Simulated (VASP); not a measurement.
# BIr4 (Pm-3m) in VASP: a series of runs, part 2 of 2

VASP 6.6.1. Earlier steps stand in the parts before.

### Step 5. Relaxation of cell and atoms, PBE

This run uses another cell than the first one, of 14.53 Å³/atom.

Input file INCAR:

```
PREC = Accurate
ENCUT = 500
EDIFF = 1E-7
ISMEAR = 0
SIGMA = 0.1
LREAL = F
LASPH = T
NELM = 120
ALGO = Normal
ISIF = 3
LWAVE = F
LCHARG = F
GGA = PE
IBRION = 2
NSW = 90
EDIFFG = -0.04
GGA_COMPAT = F
NELMIN = 4
```

Input file KPOINTS:

```
regular mesh
0
Gamma
  4 4 4
```

Input file POSCAR:

```
BIr4
1.0
    4.1730658300      0.0000000000      0.0000000000
    0.0000000000      4.1730658300      0.0000000000
    0.0000000000      0.0000000000      4.1730658300
B Ir
1 4
Direct
    0.0000000000      0.0000000000      0.0000000000
    0.5000000000      0.0000000000      0.0000000000
    0.0000000000      0.5000000000      0.0000000000
    0.0000000000      0.0000000000      0.5000000000
    0.5000000000      0.5000000000      0.5000000000
```

Potentials or basis: VASP PAW PBE potentials, release 64 (B, Ir).

The run is started by

```console
$ cat potpaw_PBE.64/B/POTCAR potpaw_PBE.64/Ir/POTCAR > POTCAR
$ mpirun -np 1 vasp_std > vasp.out
```

OUTCAR:

```text
PREC = Accurate
   ENCUT = 500
   EDIFF = 1E-7
   ISMEAR = 0
   LREAL = F
   LASPH = T
   NELM = 120
   ISIF = 3
   GGA = PE
   IBRION = 2
   NSW = 90
   EDIFFG = -0.04
   NELMIN = 4

 ion  position               nearest neighbor table
   1  0.000  0.000  0.000-   2 2.09   3 2.09   4 2.09   4 2.09   3 2.09   2 2.09
   2  0.500  0.000  0.000-   1 2.09   1 2.09   4 2.95   5 2.95   4 2.95   5 2.95   3 2.95   5 2.95
                             5 2.95   3 2.95   3 2.95   4 2.95   4 2.95   3 2.95
   3  0.000  0.500  0.000-   1 2.09   1 2.09   4 2.95   5 2.95   4 2.95   5 2.95   2 2.95   2 2.95
                             4 2.95   4 2.95   2 2.95   5 2.95   5 2.95   2 2.95
   4  0.000  0.000  0.500-   1 2.09   1 2.09   3 2.95   5 2.95   2 2.95   2 2.95   3 2.95   3 2.95
                             5 2.95   3 2.95   2 2.95   5 2.95   2 2.95   5 2.95
   5  0.500  0.500  0.500-   2 2.95   3 2.95   4 2.95   2 2.95   3 2.95   2 2.95   4 2.95   2 2.95
                             3 2.95   4 2.95   3 2.95   4 2.95

  LATTYP: Found a simple cubic cell.
 ALAT       =     4.1730658300

  Lattice vectors:

 A1 = (   4.1730658300,   0.0000000000,   0.0000000000)
 A2 = (   0.0000000000,   4.1730658300,   0.0000000000)
 A3 = (   0.0000000000,   0.0000000000,   4.1730658300)

Analysis of symmetry for initial positions (statically):
=====================================================================
 Subroutine PRICEL returns:
 Original cell was already a primitive cell.

 Routine SETGRP: Setting up the symmetry group for a
 simple cubic supercell.

 Subroutine GETGRP returns: Found 48 space group operations
 (whereof 48 operations were pure point group operations)
 out of a pool of 48 trial point group operations.

The static configuration has the point symmetry O_h .

Analysis of symmetry for dynamics (positions and initial velocities):
=====================================================================
 Subroutine PRICEL returns:
 Original cell was already a primitive cell.

 Routine SETGRP: Setting up the symmetry group for a
 simple cubic supercell.

[... 119 lines left out ...]
   LORBIT       =      0    0 simple, 1 ext, 2 COOP (PROOUT), +10 PAW based schemes
   GGA     = PE    functional components
   LHFCALC =     F    Hartree Fock is set to
   AEXX    =    0.0000 exact exchange contribution
   IVDW    =     0    specifies the selected vdW correction
   LEPSILON=     F    determine dielectric tensor
   LRPA    =     F    only Hartree local field effects (RPA)
 conjugate gradient relaxation of ions
 non-spin polarized calculation
 Gauss-broadening in eV      SIGMA  =   0.10
  energy-cutoff  :      500.00
  volume of cell :       72.67
 maximum number of plane-waves:      1856
   NGX = 15   NGY = 15   NGZ = 15

--------------------------------------- Ionic step        1  -------------------------------------------

 number of electron      39.0000009 magnetization

 Free energy of the ion-electron system (eV)
  ---------------------------------------------------
  ext. energy  EPLUGINS =         0.00000000
  ---------------------------------------------------
  free energy    TOTEN  =       -39.91796040 eV

  energy without entropy =      -39.87507313  energy(sigma->0) =      -39.89651676

------------------------ aborting loop because EDIFF is reached ----------------------------------------

  FORCE on cell =-STRESS in cart. coord.  units (eV):
  Direction    XX          YY          ZZ          XY          YZ          ZX
  --------------------------------------------------------------------------------------
  -------------------------------------------------------------------------------------
  Total       -6.6506554     -6.6506554     -6.6506554      0.0000000      0.0000000     -0.0000000
  in kB     -146.6254366   -146.6254366   -146.6254366      0.0000000      0.0000000     -0.0000000
  external PRESSURE =    -146.6254366 kB  Pullay stress =       0.0000000 kB
[... 26 lines left out ...]
--------------------------------------- Ionic step        2  -------------------------------------------

 number of electron      38.9999991 magnetization

 E-fermi :  10.9610     XC(G=0): -14.0857

 val. band max:       10.9257563115   @ k =   0.5000   0.2500   0.0000
 cond. band min:      10.9722408087   @ k =   0.5000   0.5000   0.5000
 fundamental gap:      0.0464844971
 Fermi energy:        10.9610214174

 k-point     1 :       0.0000    0.0000    0.0000
  band No.  band energies     occupation
      1      -3.2776      2.00000
      2       1.3573      2.00000
      3       3.3808      2.00000
      4       3.3808      2.00000
      5       3.3808      2.00000
      6       3.4032      2.00000
[... 326 lines left out ...]
--------------------------------------- Ionic step        4  -------------------------------------------

 number of electron      38.9999988 magnetization

 Free energy of the ion-electron system (eV)
  ---------------------------------------------------
  ext. energy  EPLUGINS =         0.00000000
  ---------------------------------------------------
  free energy    TOTEN  =       -40.12058122 eV

  energy without entropy =      -40.08162443  energy(sigma->0) =      -40.10110282

 E-fermi :   8.6330     XC(G=0): -13.2734

 val. band max:        8.6215510067   @ k =   0.5000   0.5000   0.5000
 cond. band min:       8.6407371052   @ k =   0.5000   0.2500   0.2500
 fundamental gap:      0.0191860985
 Fermi energy:         8.6330088946

 k-point     1 :       0.0000    0.0000    0.0000
  band No.  band energies     occupation
      1      -4.0339      2.00000
      2       0.5405      2.00000
      3       2.5296      2.00000
      4       2.5296      2.00000
      5       2.5296      2.00000
      6       2.5474      2.00000
[... 281 lines left out ...]
  FREE ENERGIE OF THE ION-ELECTRON SYSTEM (eV)
  ---------------------------------------------------
  free  energy   TOTEN  =       -40.1205812229 eV

  energy  without entropy=      -40.0816244268  energy(sigma->0) =      -40.10110282

 reached required accuracy - stopping structural energy minimisation
```

Wall time 71 s (1 thread of Intel Xeon 8481C, shared host); peak memory 0.18 GiB.

Results:

```
Free energy                           : -40.1206 eV
Relaxed volume                        : 13.71 Å³/atom
Relaxed cell                          : a = 4.092 Å, b = 4.092 Å, c = 4.092 Å, α = 90.00°, β = 90.00°, γ = 90.00°
Space group after relaxing (to 0.1 Å) : Pm-3m (No. 221)
Energy gained by relaxing             : 40.5 meV/atom
Ionic steps                           : 4
Pressure after relaxing               : -0.2 GPa
Band gap on the k mesh                : zero (an odd number of electrons rules out a gap without spin polarisation)
```

Step by step:
```
step  energy change (eV)  largest force (eV/Å)  pressure (GPa)  volume (Å³)
   1              0.0000                0.0000          -14.66        72.67
   2              1.1753                0.0000           56.67        59.56
   3             -0.2021                0.0000           -0.84        68.70
   4             -0.2026                0.0000           -0.17        68.54
```

Final structure:
```
B Ir
1.0
     4.09247    0.00000    0.00000
     0.00000    4.09247    0.00000
     0.00000    0.00000    4.09247
B Ir
1 4
Direct
  0.00000 0.00000 0.00000
  0.50000 0.00000 0.00000
  0.00000 0.50000 0.00000
  0.00000 0.00000 0.50000
  0.50000 0.50000 0.50000
```

Levels at points of the mesh, in eV from the Fermi level:
```csv
k point,band 15,band 16,band 17,band 18,band 19,band 20,band 21,band 22,band 23
"(0.00, 0.00, 0.00)",-1.83,0.16,0.16,0.40,0.52,0.52,0.52,1.07,1.07
"(0.50, 0.00, 0.00)",-1.79,-1.76,-1.76,-1.56,-1.22,-0.19,0.52,1.07,2.36
"(0.50, 0.50, 0.00)",-2.00,-1.63,-1.57,-1.20,-1.20,-1.19,1.26,1.26,1.44
"(0.50, 0.50, 0.50)",-0.58,-0.58,-0.01,-0.01,-0.01,0.22,0.22,0.22,0.61
```

Caveat: the k points lie up to 0.38 Å⁻¹ apart in the final cell, too coarse for converged energies and pressures of a metal; spin-orbit coupling is left out, which moves the levels of the heavy elements.

### Step 6. Overview

| task | spin | cell | k mesh | gap on the mesh (eV) | pressure (GPa) |
| --- | --- | --- | --- | --- | --- |
| single point | off | a = 4.086 Å, 5 atoms | 10 × 10 × 10 | none | 1.1 |
| single point | off | a = 4.087 Å, 5 atoms | 4 × 4 × 4 | none | 0.9 |
| single point | collinear | a = 4.087 Å, 5 atoms | 4 × 4 × 4 | none | 0.9 |
| relaxation of cell and atoms | off | relaxed from a = 4.173 Å, 5 atoms | 4 × 4 × 4 | none | -0.2 |

Alike in all rows: level PBE; potentials or basis VASP PAW PBE potentials, release 64 (B, Ir); cutoff (eV) 500; smearing gaussian 0.1 eV.

Caveats: some runs use coarse meshes; spin-orbit coupling is left out, which moves the levels of the heavy elements.

Absolute energies hang on the potentials; compare differences alone.

The gap in the log of VASP goes by the Fermi energy; the results here count the filled bands.